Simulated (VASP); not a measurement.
# Li8LaNb7O23 (a cell with a defect) in VASP: a series of runs, part 2 of 2

VASP 6.6.1. Earlier steps stand in the parts before.

## Step 3: Electric field gradients, PBE, collinear spin

INCAR reads:

```
PREC = Accurate
ENCUT = 520
EDIFF = 1E-8
ISMEAR = -1
SIGMA = 0.01
LREAL = Auto
LASPH = T
NELM = 150
ALGO = Normal
ISIF = 2
LWAVE = F
LCHARG = F
ISPIN = 2
MAGMOM = 0 0 0 0 0 0 0 0 -0.01 0 0 0 0 0 0 0.02 0 0 0 0.01 0 0 0.01 0.14 0.01 0.52 0 0 0 0 0 0.01 0.02 0.01 0.01 0 0.19 0.02 0
LORBIT = 11
NUPDOWN = 1.0
LMAXMIX = 6
GGA = PE
LEFG = T
NELECT = 263.0
NBANDS = 161
LUSENCCL = F
```

KPOINTS reads:

```
Automatic mesh
0
Gamma
  2 2 2
  0.5 0.5 0.5
```

POSCAR reads:

```
Li8LaNb7O23
1.0
    2.5949501352      1.4981951591      4.6722232478
   -5.1899002704      2.9963903182      9.3444464955
    0.0000000000     -5.9927806363      9.3444464955
Li Nb O La
8 7 23 1
Direct
    0.7158917008      0.3561031797      0.3629814172
    0.1843876018      0.1251232143      0.1349057705
    0.6845749575      0.3641896833      0.8824940850
    0.2456064190      0.1059304377      0.6066895101
    0.7156922671      0.8507572411      0.3776416500
    0.2168662364      0.6077419747      0.1126838378
    0.7851098051      0.8201784015      0.8497225306
    0.1981533796      0.6261072104      0.6007116839
    0.9665272261      0.5018187132      0.4983790054
    0.5009068918      0.2474295505      0.2525088730
    0.9920105552      0.4983549265      1.0096754150
    0.9997073607      1.0079783398      0.5003665742
    0.4920444885      0.7465956388      0.2533836941
    0.9791211327      0.9896077083      1.0184115830
    0.5012133824      0.7464255966      0.7596231154
    0.2715048486      0.3217512269      0.4471672532
    0.6387606758      0.4424344176      0.1418432495
    0.8728225405      0.1428724144      0.3260815723
    0.4192143250      0.0615091404      0.3803735191
    0.8052544607      0.1922427199      0.0698681693
    0.1386340296      0.3878558607      0.2010405634
    0.2944814388      0.3177908107      0.9611916456
    0.6056411568      0.4599120154      0.6147371187
    1.0667743247      0.1377953267      0.8119230135
    0.8385311249      0.1870621358      0.5499749515
    0.0338179182      0.4191257025      0.6972365131
    0.2916629023      0.8326403031      0.4232521249
    0.6079258628      0.9773268222      0.0783350678
    0.8746882511      0.6578583976      0.3083952774
    0.3758741078      0.5761370837      0.3820586283
    0.7763208343      0.6935876188      0.0696843074
    0.1216947398      0.8926298823      0.1906812656
    0.2873464665      0.8204789925      0.9468258733
    0.6586833274      0.9383733848      0.6471955139
    0.9005240578      0.6328532551      0.8220466813
    0.3824762767      0.5731876204      0.8977183866
    0.7790624219      0.6917296381      0.5746481189
    0.1521711934      0.8882365703      0.6967293393
    0.4689754473      0.2321892585      0.7666889859
```

Potentials or basis: VASP PAW PBE potentials, release 64 (Li_sv, Nb_sv, O, La).

Run with:

```
$ cat potpaw_PBE.64/Li_sv/POTCAR potpaw_PBE.64/Nb_sv/POTCAR potpaw_PBE.64/O/POTCAR potpaw_PBE.64/La/POTCAR > POTCAR
$ mpirun -np 1 vasp_std > vasp.out
```

OUTCAR:

```text
PREC = Accurate
   ENCUT = 520
   EDIFF = 1E-8
   ISMEAR = -1
   LREAL = Auto
   LASPH = T
   NELM = 150
   ISIF = 2
   ISPIN = 2
   LORBIT = 11
   NUPDOWN = 1.0
   GGA = PE
   NELECT = 263.0

 ion  position               nearest neighbor table
   1  0.716  0.356  0.363-  25 2.02  21 2.08  30 2.13  18 2.21  16 2.27  17 2.28
   2  0.184  0.125  0.135-  18 1.87  28 1.94  22 2.04  20 2.20
   3  0.685  0.364  0.882-  26 1.95  36 1.99  20 2.02  22 2.08
   4  0.246  0.106  0.607-  16 2.05  24 2.07  34 2.08  25 2.23  38 2.28
   5  0.716  0.851  0.378-  37 1.96  19 1.97  32 2.10  27 2.22  29 2.22
   6  0.217  0.608  0.113-  29 2.04  17 2.07  33 2.11  36 2.20  21 2.26
   7  0.785  0.820  0.850-  35 1.96  38 2.00  31 2.00  34 2.17  11 2.79
   8  0.198  0.626  0.601-  23 1.98  35 2.07  27 2.12  37 2.15
   9  0.967  0.502  0.498-  23 1.83  16 1.89  29 1.95  26 2.03  37 2.19  30 2.26
  10  0.501  0.247  0.253-  19 1.87  21 1.89  20 1.93  18 2.10  17 2.14  16 2.17
  11  0.992  0.498  0.010-  17 1.87  22 1.88  35 1.91  31 2.09  21 2.14  36 2.18   7 2.79
  12  1.000  0.008  0.500-  18 1.89  34 1.90  25 1.93  27 1.98  19 2.17  38 2.19
  13  0.492  0.747  0.253-  30 1.83  31 1.92  32 1.98  27 2.04  29 2.07  28 2.37
  14  0.979  0.990  0.018-  28 1.84  24 1.90  33 1.90  32 1.97  20 2.17
  15  0.501  0.746  0.760-  36 1.86  38 1.89  37 1.94  33 2.11  35 2.14  34 2.18
  16  0.272  0.322  0.447-   9 1.89   4 2.05  10 2.17   1 2.27
  17  0.639  0.442  0.142-  11 1.87   6 2.07  10 2.14   1 2.28
  18  0.873  0.143  0.326-   2 1.87  12 1.89  10 2.10   1 2.21
  19  0.419  0.062  0.380-  10 1.87   5 1.97  12 2.17
  20  0.805  0.192  0.070-  10 1.93   3 2.02  14 2.17   2 2.20
  21  0.139  0.388  0.201-  10 1.89   1 2.08  11 2.14   6 2.26
  22  0.294  0.318  0.961-  11 1.88   2 2.04   3 2.08  39 2.33
  23  0.606  0.460  0.615-   9 1.83   8 1.98  39 2.39
  24  0.067  0.138  0.812-  14 1.90   4 2.07  39 2.67
  25  0.839  0.187  0.550-  12 1.93   1 2.02  39 2.21   4 2.23
  26  0.034  0.419  0.697-   3 1.95   9 2.03  39 2.32
  27  0.292  0.833  0.423-  12 1.98  13 2.04   8 2.12   5 2.22
  28  0.608  0.977  0.078-  14 1.84   2 1.94  13 2.37
  29  0.875  0.658  0.308-   9 1.95   6 2.04  13 2.07   5 2.22
  30  0.376  0.576  0.382-  13 1.83   1 2.13   9 2.26
[... 1513 lines left out ...]
 Electric field gradients (V/A^2)
---------------------------------------------------------------------
 ion       V_xx      V_yy      V_zz      V_xy      V_xz      V_yz
---------------------------------------------------------------------
   1      -0.321     0.098     0.223     0.152    -0.320     0.011
   2      -0.245    -0.337     0.582    -0.132    -0.074    -0.588
   3      -0.092    -0.618     0.710     0.259    -0.030    -0.455
   4      -0.210     0.357    -0.147     0.526    -0.102     0.314
   5      -0.396     0.240     0.156    -0.158     0.325    -0.528
   6      -0.200    -0.071     0.271    -0.146     0.107     0.062
[... 31 lines left out ...]
  38     -10.731     1.146     9.585     0.999     4.904    -8.966
  39      42.781    -4.901   -37.880  -148.466    73.939    88.969
---------------------------------------------------------------------

 Electric field gradients after diagonalization (V/A^2)
 (convention: |V_zz| > |V_xx| > |V_yy|)
----------------------------------------------------------------------
 ion       V_xx      V_yy      V_zz     asymmetry (V_yy - V_xx)/ V_zz
----------------------------------------------------------------------
   1       0.382     0.121    -0.503       0.519
   2      -0.677    -0.192     0.869       0.558
   3      -0.837    -0.027     0.863       0.938
   4      -0.655    -0.073     0.728       0.799
   5      -0.560    -0.263     0.822       0.361
   6       0.297     0.024    -0.321       0.849
[... 31 lines left out ...]
  38     -12.677    -3.099    15.777       0.607
  39     169.321    40.107  -209.428       0.617
----------------------------------------------------------------------

           NMR quadrupolar parameters

 Cq : quadrupolar parameter    Cq=e*Q*V_zz/h
 eta: asymmetry parameters     (V_yy - V_xx)/ V_zz
 Q  : nuclear electric quadrupole moment in mb (millibarn)
----------------------------------------------------------------------
 ion       Cq(MHz)       eta       Q (mb)
----------------------------------------------------------------------
   1      -0.001       0.519       1.000
   2       0.002       0.558       1.000
   3       0.002       0.938       1.000
   4       0.002       0.799       1.000
   5       0.002       0.361       1.000
   6      -0.001       0.849       1.000
[... 31 lines left out ...]
  38       0.038       0.607       1.000
  39      -0.506       0.617       1.000
----------------------------------------------------------------------

 total charge

# of ion       s       p       d       f       tot
--------------------------------------------------
    1        2.013   0.045   0.000   0.000   2.057
    2        2.022   0.057   0.000   0.000   2.079
    3        2.019   0.053   0.000   0.000   2.072
    4        2.013   0.044   0.000   0.000   2.057
    5        2.017   0.050   0.000   0.000   2.068
    6        2.013   0.045   0.000   0.000   2.057
[... 31 lines left out ...]
   38        1.569   3.487   0.000   0.000   5.056
   39        2.018   5.681   0.649   0.262   8.610
--------------------------------------------------
tot         69.788 129.036  15.362   0.262 214.448

 magnetization (x)

# of ion       s       p       d       f       tot
--------------------------------------------------
    1       -0.000  -0.000   0.000   0.000  -0.000
    2       -0.000  -0.000   0.000   0.000  -0.000
    3       -0.000  -0.001   0.000   0.000  -0.001
    4       -0.000   0.000   0.000   0.000  -0.000
    5        0.001   0.001   0.000   0.000   0.002
    6        0.000   0.000   0.000   0.000   0.000
[... 31 lines left out ...]
   38        0.000   0.016   0.000   0.000   0.016
   39        0.000   0.002  -0.002   0.002   0.003
--------------------------------------------------
tot          0.016   0.854  -0.032   0.002   0.840
```

stdout:

```text
[vt-gpu-p0-0:13905] opal_ifinit: socket() failed with errno=97
 Offloading initialized ...    1 GPUs detected
 POSCAR found type information on POSCAR LiNbO La
 POSCAR found :  4 types and      39 ions
 scaLAPACK will be used selectively (only on CPU)
 LDA part: xc-table for (Slater+PW92), standard interpolation
 POSCAR, INCAR and KPOINTS ok, starting setup
 FFT: planning ... GRIDC
 FFT: planning ... GRID_SOFT
 FFT: planning ... GRID
 WAVECAR not read
 entering main loop
 the old and the new charge density differ
 old charge density:   264.00000 new  263.00000
    0.527E+01
ion   1
     0.0000222    -0.1202267    -0.0664300    -0.1696212     0.1189924    -0.0292016
     0.0000306    -0.1202267    -0.0664300    -0.1696212     0.1189924    -0.0292016
     0.0000422    -0.1202267    -0.0664300    -0.1696212     0.1189924    -0.0292016
     0.0000581    -0.1202267    -0.0664300    -0.1696212     0.1189924    -0.0292016
[... 100 lines left out ...]
     0.0000526   -25.0404336    29.2247775   -34.7325803    16.3153513    32.9327039
     0.0000725   -25.0396555    29.2238157   -34.7318188    16.3147425    32.9314566
     0.0000998   -25.0384206    29.2222918   -34.7306413    16.3137708    32.9294665
     0.0001375   -25.0364707    29.2198900   -34.7288346    16.31
```

It took 8.6 min on 1 × NVIDIA H100 80GB with 1 thread of Intel Xeon Platinum 8481C at 2.70GHz (Sapphire Rapids), shared host; peak memory 1.8 GiB.

What came out:

| Item | Value |
| --- | --- |
| Free energy | -310.9053 eV |
| Largest force | 0.154 eV/Å |
| Net moment | 1.00 μB per cell |
| Site moments | Li -0.00, +0.00 (each value once); Nb -0.02, -0.00, -0.01 (each value once); O +0.02, +0.00, +0.01, +0.12, +0.46, -0.00, +0.16 (each value once); La +0.00 μB |
| Largest electric field gradient by atom | Li -0.5, +0.9, +0.7, +0.8, -0.3, +1.5, +0.5 (each value once); Nb +59.3, +70.0, -52.6, -94.5, -78.6, +81.3, +25.3; O +33.5, -17.2, +23.3, -23.2, +26.6, -23.3, -13.3, -11.9, -27.0, -15.0, +144.6, -22.9, -14.4, +25.1, +11.2, -28.5, -30.0, +18.8, +15.4, +19.7, -18.6, -47.1, +15.8; La -209.4 V/Å² |
| Valence electrons inside the program's atomic spheres | Li 2.06, 2.08, 2.07 (each value once); Nb 10.45, 10.41, 10.44, 10.42, 10.57 (each value once); O 5.05, 5.07, 5.09, 5.06, 4.99, 4.95, 5.04, 5.03 (each value once); La 8.61 |

Forces on the atoms (eV/Å):
```
Li   0.008 -0.001 -0.002
Li  -0.004  0.023 -0.009
Li   0.006 -0.031 -0.008
Li  -0.007  0.000 -0.007
Li  -0.007  0.008 -0.006
Li   0.007 -0.004 -0.003
Li  -0.024 -0.003 -0.003
Li  -0.008  0.014  0.014
Nb   0.002  0.090 -0.124
Nb   0.019 -0.037 -0.060
Nb  -0.028 -0.027  0.011
Nb  -0.099  0.033  0.018
Nb  -0.054  0.000  0.029
Nb  -0.042  0.059  0.021
Nb  -0.071  0.056 -0.033
O   -0.026  0.010  0.040
O    0.001  0.020 -0.017
O    0.003 -0.041 -0.004
O   -0.014  0.006 -0.010
O    0.025 -0.016  0.086
O   -0.006  0.020 -0.006
O    0.026 -0.003  0.021
O   -0.008 -0.014 -0.023
O   -0.045  0.010  0.042
O    0.022 -0.033  0.047
O    0.019  0.003  0.052
O    0.054 -0.002  0.017
O   -0.002 -0.008 -0.081
O    0.009 -0.024 -0.009
O   -0.015 -0.037 -0.041
O    0.007  0.021  0.048
O    0.061  0.005 -0.016
O    0.023 -0.030  0.061
O    0.055  0.000 -0.031
O   -0.026 -0.026  0.004
O   -0.034  0.013 -0.011
O    0.049 -0.009  0.031
O    0.074 -0.026 -0.004
La   0.053 -0.021 -0.035
```

Electric field gradients, principal values (V/Å²):
| atom | least | middle | greatest (by size) |
| --- | --- | --- | --- |
| 1 Li | 0.121 | 0.382 | -0.503 |
| 2 Li | -0.192 | -0.677 | 0.869 |
| 3 Li | -0.027 | -0.837 | 0.863 |
| 4 Li | -0.073 | -0.655 | 0.728 |
| 5 Li | -0.263 | -0.560 | 0.822 |
| 6 Li | 0.024 | 0.297 | -0.321 |
| 7 Li | -0.346 | -1.106 | 1.452 |
| 8 Li | -0.089 | -0.420 | 0.509 |
| 9 Nb | -9.814 | -49.533 | 59.347 |
| 10 Nb | -3.407 | -66.609 | 70.016 |
| 11 Nb | 4.598 | 48.033 | -52.631 |
| 12 Nb | 25.502 | 69.018 | -94.520 |
| 13 Nb | 4.850 | 73.766 | -78.616 |
| 14 Nb | -15.469 | -65.783 | 81.252 |
| 15 Nb | -4.785 | -20.489 | 25.275 |
| 16 O | -9.138 | -24.406 | 33.545 |
| 17 O | 4.797 | 12.395 | -17.192 |
| 18 O | -6.751 | -16.511 | 23.261 |
| 19 O | 8.151 | 15.083 | -23.234 |
| 20 O | -0.710 | -25.903 | 26.613 |
| 21 O | 3.227 | 20.053 | -23.280 |
| 22 O | 1.595 | 11.732 | -13.327 |
| 23 O | 2.865 | 9.017 | -11.881 |
| 24 O | 3.641 | 23.339 | -26.980 |
| 25 O | 0.643 | 14.361 | -15.005 |
| 26 O | -53.278 | -91.353 | 144.631 |
| 27 O | 4.962 | 17.928 | -22.890 |
| 28 O | 1.960 | 12.416 | -14.376 |
| 29 O | -8.215 | -16.867 | 25.082 |
| 30 O | -3.038 | -8.182 | 11.220 |
| 31 O | 9.848 | 18.686 | -28.534 |
| 32 O | 1.492 | 28.461 | -29.953 |
| 33 O | -1.462 | -17.376 | 18.838 |
| 34 O | -0.479 | -14.916 | 15.395 |
| 35 O | -2.125 | -17.567 | 19.692 |
| 36 O | 2.946 | 15.689 | -18.635 |
| 37 O | 0.746 | 46.360 | -47.106 |
| 38 O | -3.099 | -12.677 | 15.777 |
| 39 La | 40.107 | 169.321 | -209.428 |

Caveat: the k points lie up to 0.57 Å⁻¹ apart; the cell carries a net charge on a neutralising background, which shifts energy and pressure; without QUAD_EFG the Cq values of the log hold for a quadrupole moment of 1 mb, not for the nuclei; the total moment is fixed, so each spin has its own Fermi level and the state may be an excited one.
